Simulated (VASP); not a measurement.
# SrIr2: single point with LDA

Crystal: SrIr2.

```
Sr Ir
1.0
     0.00000    3.85000    3.85000
     3.85000    0.00000    3.85000
     3.85000    3.85000    0.00000
Sr Ir
2 4
Direct
  0.00000 0.00000 0.00000
  0.25000 0.25000 0.25000
  0.62500 0.62500 0.62500
  0.12500 0.62500 0.62500
  0.62500 0.62500 0.12500
  0.62500 0.12500 0.62500
```

* Program: VASP 6.6.1
* Task: single point
* Functional: LDA
* Potentials or basis: VASP PAW LDA potentials, release 64 (Sr_sv, Ir)
* Cutoff: 500 eV
* k mesh: 6 × 6 × 6
* Occupations: fermi-dirac, width 0.01 eV
* Spin: no spin polarisation

```json
{
  "Pressure": "-6.5 GPa",
  "Band gap on the k mesh": "zero (bands 28 and 29 overlap by 1.06 eV)"
}
```

Levels at points of the mesh, in eV from the Fermi level:
```csv
k point,band 25,band 26,band 27,band 28,band 29,band 30,band 31,band 32
"(0.00, 0.00, 0.00)",-0.17,-0.17,0.89,0.89,1.32,1.43,1.43,1.43
"(0.50, 0.00, 0.00)",-0.39,-0.39,-0.34,0.02,0.02,1.94,2.24,2.61
"(0.50, 0.50, 0.00)",-1.54,-1.54,-0.29,-0.29,-0.17,-0.17,1.89,1.89
```

Wall time 88 s on 1 thread of Intel(R) Xeon(R) 6975P-C (Granite Rapids), on a shared host, peak memory 0.22 GiB.

Caveat: the cell stands under tension; spin-orbit coupling is left out, which moves the levels of the heavy elements.
